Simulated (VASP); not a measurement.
# TiAl3 in VASP: single point with PBE

Aim: the single point of TiAl3 with PBE.

Program: VASP 6.6.1. These are calculated values, not measurements. Logs are shortened: lines on timing, memory, paths and dates and some standing lists are left out, and cuts for length are marked.

### Step 1. The cell of the first run

The cell holds a slab with vacuum, 8 atoms: a = 3.959 Å, b = 4.032 Å, c = 21.047 Å, α = 90.00°, β = 90.00°, γ = 90.00°.

### Step 2. Single point, PBE

INCAR reads:

```
PREC = Accurate
ENCUT = 400
EDIFF = 1E-6
ISMEAR = -1
SIGMA = 0.05
LREAL = False
LASPH = True
NELM = 120
ALGO = Normal
ISIF = 2
LWAVE = False
LCHARG = False
LDIPOL = True
IDIPOL = 3
DIPOL = 0.5 0.5 0.500
GGA = PE
NBANDS = 31
GGA_COMPAT = False
NELMDL = -8
```

KPOINTS reads:

```
Automatic mesh
0
Gamma
  7 7 1
```

POSCAR reads:

```
TiAl3
1.0
    3.9591000000      0.0000000000      0.0000000000
    0.0000000000      4.0315000000      0.0000000000
    0.0000000000      0.0000000000     21.0472000000
Al Ti
6 2
Direct
    0.5000000000      0.0000000000      0.3563419362
    0.0000000000      0.5000000000      0.3563419362
    0.5000000000      0.5000000000      0.4574772131
    0.0000000000      0.5000000000      0.5425227869
    0.0000000000      0.0000000000      0.6436580638
    0.5000000000      0.5000000000      0.6436580638
    0.0000000000      0.0000000000      0.4419621422
    0.5000000000      0.0000000000      0.5580378578
```

Potentials or basis: VASP PAW PBE potentials, release 64 (Al, Ti_sv).

Run with:

```
$ cat potpaw_PBE.64/Al/POTCAR potpaw_PBE.64/Ti_sv/POTCAR > POTCAR
$ mpirun -np 1 vasp_std > vasp.out
```

OUTCAR:

```text
PREC = Accurate
   ENCUT = 400
   EDIFF = 1E-6
   ISMEAR = -1
   LREAL = False
   LASPH = True
   NELM = 120
   ISIF = 2
   GGA = PE
   NELMDL = -8

 ion  position               nearest neighbor table
   1  0.500  0.000  0.356-   7 2.68   7 2.68   2 2.83   2 2.83   2 2.83   2 2.83   3 2.93   3 2.93

   2  0.000  0.500  0.356-   7 2.70   7 2.70   1 2.83   1 2.83   1 2.83   1 2.83   3 2.91   3 2.91

   3  0.500  0.500  0.457-   4 2.67   4 2.67   7 2.84   7 2.84   7 2.84   7 2.84   2 2.91   2 2.91
                             8 2.92   8 2.92   1 2.93   1 2.93
   4  0.000  0.500  0.543-   3 2.67   3 2.67   8 2.84   8 2.84   8 2.84   8 2.84   6 2.91   6 2.91
                             7 2.92   7 2.92   5 2.93   5 2.93
   5  0.000  0.000  0.644-   8 2.68   8 2.68   6 2.83   6 2.83   6 2.83   6 2.83   4 2.93   4 2.93

   6  0.500  0.500  0.644-   8 2.70   8 2.70   5 2.83   5 2.83   5 2.83   5 2.83   4 2.91   4 2.91

   7  0.000  0.000  0.442-   1 2.68   1 2.68   2 2.70   2 2.70   3 2.84   3 2.84   3 2.84   3 2.84
                             4 2.92   4 2.92
   8  0.500  0.000  0.558-   5 2.68   5 2.68   6 2.70   6 2.70   4 2.84   4 2.84   4 2.84   4 2.84
                             3 2.92   3 2.92

  LATTYP: Found a simple orthorhombic cell.
 ALAT       =     3.9591000000
 B/A-ratio  =     1.0182869844
 C/A-ratio  =     5.3161577126

  Lattice vectors:

 A1 = (   3.9591000000,   0.0000000000,   0.0000000000)
 A2 = (   0.0000000000,   4.0315000000,   0.0000000000)
 A3 = (   0.0000000000,   0.0000000000,  21.0472000000)

Analysis of symmetry for initial positions (statically):
=====================================================================
 Subroutine PRICEL returns:
 Original cell was already a primitive cell.

 Routine SETGRP: Setting up the symmetry group for a
 simple orthorhombic supercell.

 Subroutine GETGRP returns: Found  8 space group operations
 (whereof  4 operations were pure point group operations)
 out of a pool of  8 trial point group operations.

The static configuration has the point symmetry C_2v.
 The point group associated with its full space group is D_2h.

Analysis of symmetry for dynamics (positions and initial velocities):
=====================================================================
 Subroutine PRICEL returns:
 Original cell was already a primitive cell.

 Routine SETGRP: Setting up the symmetry group for a
 simple orthorhombic supercell.

 Subroutine GETGRP returns: Found  8 space group operations
 (whereof  4 operations were pure point group operations)
 out of a pool of  8 trial point group operations.

[... 117 lines left out ...]
   EMIN   =  10.00;   EMAX   =-10.00  energy-range for DOS
   EFERMI =   0.00;   METHOD = LEGACY
   ISMEAR =    -1;   SIGMA  =   0.05  broadening in eV -4-tet -1-fermi 0-gaus
   EFERMI_NEDOS =   21; number of points for ismear=-14 and -15
   IALGO  =     38    algorithm
   IMIX   =      4    mixing-type and parameters
     AMIX     =   0.40;   BMIX     =  1.00
     AMIX_MAG =   1.60;   BMIX_MAG =  1.00
  volume/ion in A,a.u.               =      41.99       283.38
  Fermi-wavevector in a.u.,A,eV,Ry     =   0.818601  1.546931  9.117360  0.670107
  Thomas-Fermi vector in A             =   1.929256
   LORBIT       =      0    0 simple, 1 ext, 2 COOP (PROOUT), +10 PAW based schemes
   GGA     = PE    functional components
   LHFCALC =     F    Hartree Fock is set to
   AEXX    =    0.0000 exact exchange contribution
   IVDW    =     0    specifies the selected vdW correction
   LEPSILON=     F    determine dielectric tensor
   LRPA    =     F    only Hartree local field effects (RPA)
 non-spin polarized calculation
  energy-cutoff  :      400.00
  volume of cell :      335.94
 maximum number of plane-waves:      6165
 NGX is ok and might be reduce to    28
   NGX = 13   NGY = 13   NGZ = 69

 dipolmoment           0.000000      0.000000      0.000000 electrons x Angstroem

 number of electron      41.9999995 magnetization

 dipolmoment           0.000000      0.000000     -0.000000 electrons x Angstroem

 Free energy of the ion-electron system (eV)
  ---------------------------------------------------
  ext. energy  EPLUGINS =         0.00000000
  ---------------------------------------------------
  free energy    TOTEN  =       -38.05676635 eV

  energy without entropy =      -38.01938238  energy(sigma->0) =      -38.03807436

 E-fermi :   0.6302     XC(G=0):  -5.0567

 val. band max:        0.6199946713   @ k =   0.2857   0.2857   0.0000
 cond. band min:       0.6410360035   @ k =   0.2857   0.4286   0.0000
 fundamental gap:      0.0210413322
 Fermi energy:         0.6301681664

 k-point     1 :       0.0000    0.0000    0.0000
  band No.  band energies     occupation
      1     -56.1015      2.00000
      2     -56.0860      2.00000
      3     -32.4365      2.00000
      4     -32.4178      2.00000
      5     -32.4033      2.00000
      6     -32.3908      2.00000
[... 533 lines left out ...]
     30       2.2859      0.00000
     31       4.0134      0.00000

------------------------ aborting loop because EDIFF is reached ----------------------------------------

 vacuum level on the upper side and lower side of the slab       (xc-potential included)        -0.144        -0.144

  FORCE on cell =-STRESS in cart. coord.  units (eV):
  Direction    XX          YY          ZZ          XY          YZ          ZX
  --------------------------------------------------------------------------------------
  -------------------------------------------------------------------------------------
  Total       -2.9827945     -3.8499564      0.8703087      0.0000000      0.0000000      0.0000000
  in kB      -14.2257920    -18.3615327      4.1507489      0.0000000      0.0000000      0.0000000
  external PRESSURE =      -9.4788586 kB  Pullay stress =       0.0000000 kB

 VOLUME and BASIS-vectors are now :
 -----------------------------------------------------------------------------
  energy-cutoff  :      400.00
  volume of cell :      335.94
      direct lattice vectors                 reciprocal lattice vectors
     3.959100000  0.000000000  0.000000000     0.252582658  0.000000000  0.000000000
     0.000000000  4.031500000  0.000000000     0.000000000  0.248046633  0.000000000
     0.000000000  0.000000000 21.047200000     0.000000000  0.000000000  0.047512258

 POSITION                                       TOTAL-FORCE (eV/Angst)
 -----------------------------------------------------------------------------------
      1.97955      0.00000      7.50000         0.000000      0.000000     -0.252724
      0.00000      2.01575      7.50000         0.000000      0.000000     -0.189308
      1.97955      2.01575      9.62861         0.000000      0.000000     -0.301459
      0.00000      2.01575     11.41859         0.000000      0.000000      0.301459
      0.00000      0.00000     13.54720         0.000000      0.000000      0.252724
      1.97955      2.01575     13.54720         0.000000      0.000000      0.189308
      0.00000      0.00000      9.30207         0.000000      0.000000      0.882165
      1.97955      0.00000     11.74513         0.000000      0.000000     -0.882165
 -----------------------------------------------------------------------------------
    total drift:                                0.000000     -0.000000     -0.000000

  FREE ENERGIE OF THE ION-ELECTRON SYSTEM (eV)
  ---------------------------------------------------
  free  energy   TOTEN  =       -38.0567663466 eV

  energy  without entropy=      -38.0193823818  energy(sigma->0) =      -38.03807436

 vacuum level on the upper side and lower side of the slab         4.747         4.747
```

It used 280 s of CPU time on 1 thread of Intel(R) Xeon(R) Processor (Emerald Rapids), on a shared host.

Results:

```yaml
Free_energy: -38.0568 eV
Largest_force: 0.882 eV/Å
Band_gap_on_the_k_mesh: zero (bands 21 and 22 overlap by 0.45 eV)
```

Forces on the atoms (eV/Å):
```
Al   0.000  0.000 -0.253
Al   0.000  0.000 -0.189
Al   0.000  0.000 -0.301
Al   0.000  0.000  0.301
Al   0.000  0.000  0.253
Al   0.000  0.000  0.189
Ti   0.000  0.000  0.882
Ti   0.000  0.000 -0.882
```

Levels at points of the mesh, in eV from the Fermi level:
| k point | band 17 | band 18 | band 19 | band 20 | band 21 | band 22 | band 23 | band 24 | band 25 | band 26 |
| --- | --- | --- | --- | --- | --- | --- | --- | --- | --- | --- |
| (0.00, 0.00, 0.00) | -1.07 | -0.98 | -0.82 | -0.63 | -0.48 | 0.17 | 0.42 | 0.58 | 1.02 | 2.48 |

The gap in the log of VASP goes by the Fermi energy; the results here count the filled bands.